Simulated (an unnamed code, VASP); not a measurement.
# One calculation of La3Hf, two programs

```
Hf La
1.0
     4.94214    0.00000    0.00000
     0.00000    4.94214    0.00000
     0.00000    0.00000    4.94214
Hf La
1 3
Direct
  0.00000 0.00000 0.00000
  0.50000 0.50000 0.00000
  0.50000 0.00000 0.50000
  0.00000 0.50000 0.50000
```

Alike in both runs: task single point; functional PBE; k mesh 5 × 5 × 5; occupations fermi-dirac, width 0.05 eV; no spin polarisation.

|  | VASP | unnamed code |
| --- | --- | --- |
| version | VASP 6.6.1 | unnamed code |
| potentials or method | VASP PAW PBE potentials, release 64 (Hf_pv, La) | unnamed-code PAW |
| plane-wave cutoff (eV) | 520 | 420 |
| valence electrons in the cell | 43 | 59 |

```tsv
	VASP	unnamed code	unnamed code less VASP
gap on the k mesh at the Fermi level (eV)	none	none	-
pressure (GPa)	2.6	2.6	+0.01
```

A gap of «none» marks a metal or a gap that the smearing closes. With one functional, cell and mesh, what is left measures potentials, basis and numerics. VASP's potentials hold 43 valence electrons a cell and the unnamed code's 59, so a difference there can come from the potentials and not from the codes.

Neither program's run includes spin-orbit coupling.

How long it took:

|  | VASP | unnamed code |
| --- | --- | --- |
| wall time | not given | 2.7 s |
| run on | 1 core | 2 threads |
| processor | Intel Xeon Platinum 8259CL (Skylake/Cascade Lake) | Arm Neoverse V1 |
| launch command | `mpirun -np 1 vasp_std > vasp.out` | `dft run input.yaml --threads 2 --pin off --max-ram 5120MiB --backend cpu --events-out ev --progress --plain --runs-dir out` |

Each time is that of a single run on a shared host, so it is rough. A run may also have computed things that aren't shown. The unnamed code was a development build. These times show the scale of the cost.
